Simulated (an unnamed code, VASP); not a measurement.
# LiHS: VASP beside the unnamed code

```
Li H S
1.0
     6.11033    0.00000    0.00000
     0.00000    2.79987    2.75386
     0.00000   -2.79987    2.75386
Li H S
2 2 2
Direct
  0.50000 0.50131 0.50131
  0.00000 0.50131 0.50131
  0.25000 0.13039 0.98933
  0.75000 0.98933 0.13039
  0.75000 0.99907 0.47259
  0.25000 0.47259 0.99907
```

Alike in both runs: task single point; functional PBE0; k mesh 4 × 4 × 4; occupations fermi-dirac, width 0.02 eV; no spin polarisation.

|  | VASP | unnamed code |
| --- | --- | --- |
| version | VASP 6.6.1 | unnamed code |
| potentials or method | VASP PAW PBE potentials, release 64 (Li_sv, H, S) | PAW plane waves |
| plane-wave cutoff (eV) | 650 | 420 |
| valence electrons in the cell | 20 | 20 |

|  | VASP | unnamed code | unnamed code less VASP |
| --- | --- | --- | --- |
| gap on the k mesh at the Fermi level (eV) | 5.42 | 5.39 | -0.034 |
| pressure (GPa) | -0.2 | 0.0 | +0.26 |
| traceless stress, the component that is largest in VASP (GPa) | 0.14 | 0.01 | -0.126 |
| rms of the force components (eV/Å) | 0.059 | 0.022 | -0.0371 |

Atom by atom the forces differ by 0.037 eV/Å (rms over components). The unnamed code's warnings: stress exchange threshold loose, stress scf threshold loose.

Cost of the runs:

|  | VASP | unnamed code |
| --- | --- | --- |
| wall time | not given | 37 s |
| run on | 1 core | 2 threads |
| processor | Intel Xeon Platinum 8259CL (Skylake/Cascade Lake) | AMD EPYC 9R45 (Zen 5) |
| launch command | `mpirun -np 1 vasp_std > vasp.out` | `dft run input.yaml --threads 2 --pin off --max-ram 5632MiB --backend cpu --events-out ev --progress --plain --runs-dir out` |

Each run was timed once on a host shared with other jobs, which can slow it. A time includes anything else that the run computed. The unnamed code was a development build.
